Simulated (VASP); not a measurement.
# MgTe in VASP: a series of runs, part 3 of 3

VASP 6.6.1.

### Step 6. Single point, LDA

This run uses another cell than the first one, of 80.91 Å³/atom, 1.897 times its volume.

Contents of INCAR:

```
  PREC = Accurate
  ENCUT = 520
  EDIFF = 1E-6
  ISMEAR = -1
  SIGMA = 0.1
  LREAL = False
  LASPH = True
  NELM = 120
  ALGO = Normal
  ISIF = 2
  LWAVE = False
  LCHARG = False
  LDIPOL = True
  IDIPOL = 3
  DIPOL = 0.5 0.5 0.500
  NBANDS = 16
  GGA_COMPAT = False
  NELMDL = -8
```

Contents of KPOINTS:

```
regular mesh
0
Gamma
  4 4 1
```

Contents of POSCAR:

```
MgTe
1.0
    4.2036013217      0.0000000000      0.0000000000
    2.1018006609      3.6404255320      0.0000000000
    0.0000000000      0.0000000000     21.1483391602
Mg Te
2 2
Direct
    0.0000000000      0.0000000000      0.3782802961
    0.6666666667      0.6666666667      0.5405732346
    0.3333333333      0.3333333333      0.4594267654
    0.0000000000      0.0000000000      0.6217197039
```

Potentials or basis: VASP PAW LDA potentials, release 64 (Mg, Te).

Run with:

```
$ cat potpaw_LDA.64/Mg/POTCAR potpaw_LDA.64/Te/POTCAR > POTCAR
$ mpirun -np 1 vasp_std > vasp.out
```

OUTCAR:

```text
PREC = Accurate
   ENCUT = 520
   EDIFF = 1E-6
   ISMEAR = -1
   LREAL = False
   LASPH = True
   NELM = 120
   ISIF = 2
   NELMDL = -8

 ion  position               nearest neighbor table
   1  0.000  0.000  0.378-   3 2.97   3 2.97   3 2.97
   2  0.667  0.667  0.541-   3 2.97   3 2.97   3 2.97   4 2.97   4 2.97   4 2.97
   3  0.333  0.333  0.459-   2 2.97   2 2.97   2 2.97   1 2.97   1 2.97   1 2.97
   4  0.000  0.000  0.622-   2 2.97   2 2.97   2 2.97

  LATTYP: Found a hexagonal cell.
 ALAT       =     4.2036013217
 C/A-ratio  =     5.0310049744

  Lattice vectors:

 A1 = (  -2.1018006609,  -3.6404255320,   0.0000000000)
 A2 = (   4.2036013217,   0.0000000000,   0.0000000000)
 A3 = (   0.0000000000,   0.0000000000,  21.1483391602)

Analysis of symmetry for initial positions (statically):
=====================================================================
 Subroutine PRICEL returns:
 Original cell was already a primitive cell.

 Routine SETGRP: Setting up the symmetry group for a
 hexagonal supercell.

 Subroutine GETGRP returns: Found  6 space group operations
 (whereof  6 operations were pure point group operations)
 out of a pool of 24 trial point group operations.

The static configuration has the point symmetry C_3v.

Analysis of symmetry for dynamics (positions and initial velocities):
=====================================================================
 Subroutine PRICEL returns:
 Original cell was already a primitive cell.

 Routine SETGRP: Setting up the symmetry group for a
 hexagonal supercell.

 Subroutine GETGRP returns: Found  6 space group operations
 (whereof  6 operations were pure point group operations)
 out of a pool of 24 trial point group operations.

The dynamic configuration has the point symmetry C_3v.

 Subroutine INISYM returns: Found  6 space group operations
 (whereof  6 operations are pure point group operations),
 and found     1 'primitive' translations

----------------------------------------------------------------------------------------

                                     Primitive cell

  volume of cell :     323.6309

  direct lattice vectors                    reciprocal lattice vectors
     4.203601322  0.000000000  0.000000000     0.237891256 -0.137346581  0.000000000
     2.101800661  3.640425532  0.000000000     0.000000000  0.274693162  0.000000000
     0.000000000  0.000000000 21.148339160     0.000000000  0.000000000  0.047285037

  length of vectors
     4.203601322  4.203601322 21.148339160     0.274693162  0.274693162  0.047285037

  position of ions in fractional coordinates (direct lattice)
     0.000000000  0.000000000  0.378280296
     0.666666667  0.666666667  0.540573235
     0.333333333  0.333333333  0.459426765
     0.000000000  0.000000000  0.621719704

  ion indices of the primitive-cell ions
   primitive index   ion index
                 1           1
                 2           2
                 3           3
                 4           4

----------------------------------------------------------------------------------------

 KPOINTS: regular mesh

[... 22 lines left out ...]
 Following reciprocal coordinates:
            Coordinates               Weight
  0.000000  0.000000  0.000000      1.000000
  0.250000 -0.000000  0.000000      6.000000
  0.500000 -0.000000  0.000000      3.000000
  0.500000  0.250000  0.000000      6.000000
   k-points           NKPTS =      4   k-points in BZ     NKDIM =      4   number of bands    NBANDS=     16
   number of dos      NEDOS =    301   number of ions     NIONS =      4
   total plane-waves  NPLWV = 163840
   dimension x,y,z NGX =    32 NGY =   32 NGZ =  160
   dimension x,y,z NGXF=    64 NGYF=   64 NGZF=  320
   ions per type =               2   2
   NGX,Y,Z   is equivalent  to a cutoff of  12.66, 12.66, 12.58 a.u.
   NGXF,Y,Z  is equivalent  to a cutoff of  25.31, 25.31, 25.16 a.u.
 SYSTEM =  unknown system
   PREC   = accura    normal or accurate (medium, high low for compatibility)
   ISTART =      0    job   : 0-new  1-cont  2-samecut
   ICHARG =      2    charge: 1-file 2-atom 10-const
   ISPIN  =      1    spin polarized calculation?
   LNONCOLLINEAR =      F non collinear calculations
   LSORBIT =      F    spin-orbit coupling
   LASPH  =      T    aspherical Exc in radial PAW
   ENCUT  =  520.0 eV  38.22 Ry    6.18 a.u.   7.82  7.82 39.32*2*pi/ulx,y,z
   NELM   =    120;   NELMIN=  2; NELMDL= -8     # of ELM steps
   EDIFF  = 0.1E-05   stopping-criterion for ELM
   LREAL  =      F    real-space projection
   EDIFFG = 0.1E-04   stopping-criterion for IOM
   NSW    =      0    number of steps for IOM
   IBRION =     -1    ionic relax: 0-MD 1-quasi-New 2-CG
   NFREE  =      0    steps in history (QN), initial steepest desc. (CG)
   ISIF   =      2    stress and relaxation
   ISYM   =      2    0-nonsym 1-usesym 2-fastsym
   POTIM  = 0.5000    time-step for ionic-motion
   TEBEG  =    0.0;   TEEND  =   0.0 temperature during run
   PSTRESS=    0.0 pullay stress
   NELECT =      16.0000    total number of electrons
   NUPDOWN=      -1.0000    fix difference up-down
   EMIN   =  10.00;   EMAX   =-10.00  energy-range for DOS
   EFERMI =   0.00;   METHOD = LEGACY
   ISMEAR =    -1;   SIGMA  =   0.10  broadening in eV -4-tet -1-fermi 0-gaus
   EFERMI_NEDOS =   21; number of points for ismear=-14 and -15
   IALGO  =     38    algorithm
   IMIX   =      4    mixing-type and parameters
     AMIX     =   0.40;   BMIX     =  1.00
     AMIX_MAG =   1.60;   BMIX_MAG =  1.00
  volume/ion in A,a.u.               =      80.91       545.99
  Fermi-wavevector in a.u.,A,eV,Ry     =   0.600848  1.135439  4.911958  0.361019
  Thomas-Fermi vector in A             =   1.652861
   LORBIT       =      0    0 simple, 1 ext, 2 COOP (PROOUT), +10 PAW based schemes
   GGA     = CA    functional components
   LHFCALC =     F    Hartree Fock is set to
   AEXX    =    0.0000 exact exchange contribution
   IVDW    =     0    specifies the selected vdW correction
   LEPSILON=     F    determine dielectric tensor
   LRPA    =     F    only Hartree local field effects (RPA)
 non-spin polarized calculation
  energy-cutoff  :      520.00
  volume of cell :      323.63
 maximum number of plane-waves:      8749
 NGX is ok and might be reduce to    32
   NGX = 15   NGY = 15   NGZ = 79

 number of electron      16.0000000 magnetization

 dipolmoment           0.000000      0.000000      0.192154 electrons x Angstroem

 Free energy of the ion-electron system (eV)
  ---------------------------------------------------
  ext. energy  EPLUGINS =         0.00000000
  ---------------------------------------------------
  free energy    TOTEN  =       -11.90881197 eV

  energy without entropy =      -11.76026932  energy(sigma->0) =      -11.83454065

 E-fermi :  -1.5624     XC(G=0):  -3.9480

 val. band max:       -1.5678530507   @ k =   0.5000  -0.0000   0.0000
 cond. band min:      -1.5116564260   @ k =   0.2500  -0.0000   0.0000
 fundamental gap:      0.0561966247
 Fermi energy:        -1.5624438969

 k-point     1 :       0.0000    0.0000    0.0000
  band No.  band energies     occupation
      1     -13.4096      2.00000
      2     -11.8978      2.00000
      3      -6.1529      2.00000
      4      -3.4938      2.00000
      5      -2.6582      1.99997
      6      -2.6582      1.99997
[... 53 lines left out ...]
      3      -6.0416      2.00000
      4      -5.1692      2.00000
      5      -4.7642      2.00000
      6      -3.7256      2.00000
[... 8 lines left out ...]
     15       3.9281      0.00000
     16       4.1270      0.00000

------------------------ aborting loop because EDIFF is reached ----------------------------------------

 vacuum level on the upper side and lower side of the slab       (xc-potential included)         1.099        -1.115

  FORCE on cell =-STRESS in cart. coord.  units (eV):
  Direction    XX          YY          ZZ          XY          YZ          ZX
  --------------------------------------------------------------------------------------
  -------------------------------------------------------------------------------------
  Total       -2.7716245     -2.7716245     -2.4745863     -0.0000000      0.0000000      0.0000000
  in kB      -13.7212927    -13.7212927    -12.2507662     -0.0000000      0.0000000      0.0000000
  external PRESSURE =     -13.2311172 kB  Pullay stress =       0.0000000 kB

 VOLUME and BASIS-vectors are now :
 -----------------------------------------------------------------------------
  energy-cutoff  :      520.00
  volume of cell :      323.63
      direct lattice vectors                 reciprocal lattice vectors
     4.203601322  0.000000000  0.000000000     0.237891256 -0.137346581  0.000000000
     2.101800661  3.640425532  0.000000000     0.000000000  0.274693162  0.000000000
     0.000000000  0.000000000 21.148339160     0.000000000  0.000000000  0.047285037

 POSITION                                       TOTAL-FORCE (eV/Angst)
 -----------------------------------------------------------------------------------
      0.00000      0.00000      8.00000        -0.000000     -0.000000      0.862285
      4.20360      2.42695     11.43223        -0.000000     -0.000000      0.857769
      2.10180      1.21348      9.71611         0.000000      0.000000     -0.998363
      0.00000      0.00000     13.14834        -0.000000     -0.000000     -0.721691
 -----------------------------------------------------------------------------------
    total drift:                                0.000000      0.000000      0.000424

  FREE ENERGIE OF THE ION-ELECTRON SYSTEM (eV)
  ---------------------------------------------------
  free  energy   TOTEN  =       -11.9088119709 eV

  energy  without entropy=      -11.7602693242  energy(sigma->0) =      -11.83454065

 vacuum level on the upper side and lower side of the slab         4.325         2.054
```

OSZICAR:

```text
N       E                     dE             d eps       ncg     rms          rms(c)
DAV:   1     0.712326072305E+02    0.71233E+02   -0.42092E+03   128   0.662E+02
DAV:   2    -0.566488218752E+01   -0.76897E+02   -0.70793E+02   208   0.108E+02
DAV:   3    -0.133902580803E+02   -0.77254E+01   -0.76141E+01   184   0.381E+01
[... 18 lines left out ...]
DAV:  22    -0.119087981102E+02   -0.41281E-04   -0.71252E-06   160   0.732E-03    0.712E-03
DAV:  23    -0.119088008073E+02   -0.26971E-05   -0.35690E-07   160   0.245E-03    0.358E-03
DAV:  24    -0.119088080788E+02   -0.72714E-05   -0.62926E-07   136   0.271E-03    0.473E-03
DAV:  25    -0.119088114308E+02   -0.33520E-05   -0.38303E-07   144   0.197E-03    0.332E-03
DAV:  26    -0.119088119709E+02   -0.54014E-06   -0.87726E-08   152   0.110E-03
   1 F= -.11908812E+02 E0= -.11834541E+02  d E =-.148543E+00
```

stdout:

```text
POSCAR found type information on POSCAR MgTe
 POSCAR found :  2 types and       4 ions
 scaLAPACK will be used
 LDA part: xc-table for (Slater(with rela. corr.)+CA(PZ))
 , standard interpolation
 POSCAR, INCAR and KPOINTS ok, starting setup
 FFT: planning ... GRIDC
 FFT: planning ... GRID_SOFT
 FFT: planning ... GRID
 WAVECAR not read
 entering main loop
```

It took 29 s on 1 thread of AMD EPYC 9R14 (Zen 4), shared host; peak memory 0.28 GiB.

What came out:

* Free energy: -11.9088 eV
* Largest force: 0.998 eV/Å
* Band gap on the k mesh: zero (band 8 reaches -1.16 eV, above the bottom of band 9 at -1.57 eV)

Forces on the atoms (eV/Å):
```
Mg   0.000  0.000  0.862
Mg   0.000  0.000  0.858
Te   0.000  0.000 -0.998
Te   0.000  0.000 -0.722
```

Levels at points of the mesh, in eV from the Fermi level:
```csv
k point,band 5,band 6,band 7,band 8,band 9,band 10,band 11,band 12
"(0.00, 0.00, 0.00)",-1.10,-1.10,-0.15,0.40,0.40,2.25,3.27,3.96
"(0.50, 0.00, 0.00)",-2.46,-2.11,-1.07,-0.38,-0.01,1.64,2.09,3.59
```

Caveat: the k points lie up to 0.43 Å⁻¹ apart; spin-orbit coupling is left out, which moves the levels of the heavy elements.

### Step 7. Overview

| cell | gap on the mesh (eV) | largest force (eV/Å) |
| --- | --- | --- |
| a = 4.204, b = 4.204, c = 11.148 Å, angles 90.0, 90.0, 60.0°, 4 atoms | none | 1.01 |
| a = 4.204, b = 4.204, c = 13.148 Å, angles 90.0, 90.0, 60.0°, 4 atoms | none | 1.00 |
| a = 4.204, b = 4.204, c = 15.148 Å, angles 90.0, 90.0, 60.0°, 4 atoms | none | 1.00 |
| a = 4.204, b = 4.204, c = 18.148 Å, angles 90.0, 90.0, 60.0°, 4 atoms | none | 1.00 |
| a = 4.204, b = 4.204, c = 21.148 Å, angles 90.0, 90.0, 60.0°, 4 atoms | none | 1.00 |

Alike in all rows: task single point; level LDA; potentials or basis VASP PAW LDA potentials, release 64 (Mg, Te); no spin polarisation; k mesh 4 × 4 × 1; cutoff (eV) 520; smearing fermi-dirac 0.1 eV.

Caveats: all runs use coarse meshes; spin-orbit coupling is left out, which moves the levels of the heavy elements.

Absolute energies hang on the potentials; compare differences alone.
